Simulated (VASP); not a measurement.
Crystal: In2O3.

```
CELL_PARAMETERS angstrom
-5.05850 5.05850 5.05850
5.05850 -5.05850 5.05850
5.05850 5.05850 -5.05850
ATOMIC_POSITIONS crystal
In 0.50000 0.50000 0.50000
In 0.50000 0.00000 0.00000
In 0.00000 0.50000 0.00000
In 0.00000 0.00000 0.50000
In 0.25000 0.71630 0.46630
In 0.75000 0.78370 0.03370
In 0.46630 0.25000 0.71630
In 0.03370 0.75000 0.78370
In 0.71630 0.46630 0.25000
In 0.78370 0.03370 0.75000
In 0.75000 0.28370 0.53370
In 0.25000 0.21630 0.96630
In 0.53370 0.75000 0.28370
In 0.96630 0.25000 0.21630
In 0.28370 0.53370 0.75000
In 0.21630 0.96630 0.25000
O 0.53540 0.77080 0.54700
O 0.72380 0.98840 0.95300
O 0.96460 0.51160 0.23540
O 0.77620 0.72920 0.26460
O 0.54700 0.53540 0.77080
O 0.95300 0.72380 0.98840
O 0.23540 0.96460 0.51160
O 0.26460 0.77620 0.72920
O 0.77080 0.54700 0.53540
O 0.98840 0.95300 0.72380
O 0.51160 0.23540 0.96460
O 0.72920 0.26460 0.77620
O 0.46460 0.22920 0.45300
O 0.27620 0.01160 0.04700
O 0.03540 0.48840 0.76460
O 0.22380 0.27080 0.73540
O 0.45300 0.46460 0.22920
O 0.04700 0.27620 0.01160
O 0.76460 0.03540 0.48840
O 0.73540 0.22380 0.27080
O 0.22920 0.45300 0.46460
O 0.01160 0.04700 0.27620
O 0.48840 0.76460 0.03540
O 0.27080 0.73540 0.22380
```

| Property | Result |
| --- | --- |
| Program | VASP 6.6.1 |
| Task | relaxation of volume and atoms at fixed shape |
| Functional | LDA |
| Potentials or basis | VASP PAW LDA potentials, release 64 (In_d, O) |
| Cutoff | 600 eV |
| k mesh | 2 × 2 × 2 |
| Occupations | gaussian, width 0.02 eV |
| Spin | no spin polarisation |

At the start: pressure -2.8 GPa; volume 12.94 Å³/atom.

Q: Where does the relaxation end?

A: Over 9 steps the energy falls by 4.6 meV/atom and the volume is 12.76 Å³/atom (-1.4 %); space group Ia-3 (No. 206, to 0.1 Å) before and after.

Step by step:
| step | energy change (eV) | largest force (eV/Å) | pressure (GPa) | volume (Å³) |
| --- | --- | --- | --- | --- |
| 1 | 0.0000 | 0.3667 | -2.83 | 517.76 |
| 2 | -0.0689 | 0.0739 | 3.41 | 500.82 |
| 3 | -0.1354 | 0.1986 | 0.72 | 507.74 |
| 4 | -0.1731 | 0.0792 | 0.19 | 509.70 |
| 5 | -0.1756 | 0.0816 | 0.01 | 510.33 |
| 6 | -0.1812 | 0.0412 | -0.02 | 510.65 |
| 7 | -0.1823 | 0.0404 | -0.07 | 511.01 |
| 8 | -0.1826 | 0.0308 | -0.06 | 510.90 |
| 9 | -0.1836 | 0.0091 | 0.05 | 510.58 |

Final structure:
```
In O
1.0
    -5.03501    5.03501    5.03501
     5.03501   -5.03501    5.03501
     5.03501    5.03501   -5.03501
In O
16 24
Direct
  0.50000 0.50000 0.50000
  0.50000 0.00000 0.00000
  0.00000 0.50000 0.00000
  0.00000 0.00000 0.50000
  0.25000 0.71671 0.46671
  0.75000 0.78329 0.03329
  0.46671 0.25000 0.71671
  0.03329 0.75000 0.78329
  0.71671 0.46671 0.25000
  0.78329 0.03329 0.75000
  0.75000 0.28329 0.53329
  0.25000 0.21671 0.96671
  0.53329 0.75000 0.28329
  0.96671 0.25000 0.21671
  0.28329 0.53329 0.75000
  0.21671 0.96671 0.25000
  0.53580 0.77194 0.54442
  0.72752 0.99138 0.95558
  0.96420 0.50862 0.23614
  0.77248 0.72806 0.26386
  0.54442 0.53580 0.77194
  0.95558 0.72752 0.99138
  0.23614 0.96420 0.50862
  0.26386 0.77248 0.72806
  0.77194 0.54442 0.53580
  0.99138 0.95558 0.72752
  0.50862 0.23614 0.96420
  0.72806 0.26386 0.77248
  0.46420 0.22806 0.45558
  0.27248 0.00862 0.04442
  0.03580 0.49138 0.76386
  0.22752 0.27194 0.73614
  0.45558 0.46420 0.22806
  0.04442 0.27248 0.00862
  0.76386 0.03580 0.49138
  0.73614 0.22752 0.27194
  0.22806 0.45558 0.46420
  0.00862 0.04442 0.27248
  0.49138 0.76386 0.03580
  0.27194 0.73614 0.22752
```

Caveat: the k points lie up to 0.44 Å⁻¹ apart in the final cell.

Time and hardware: the LDA cell relaxation behind this (40 atoms in its input) took 11 min of wall time on one NVIDIA H100 GPU, with one MPI rank of AMD EPYC 7R13 (Zen 3). Launch command: `mpirun -np 1 vasp_std > vasp.out`. The host and GPU were shared with other jobs, which can slow a run.
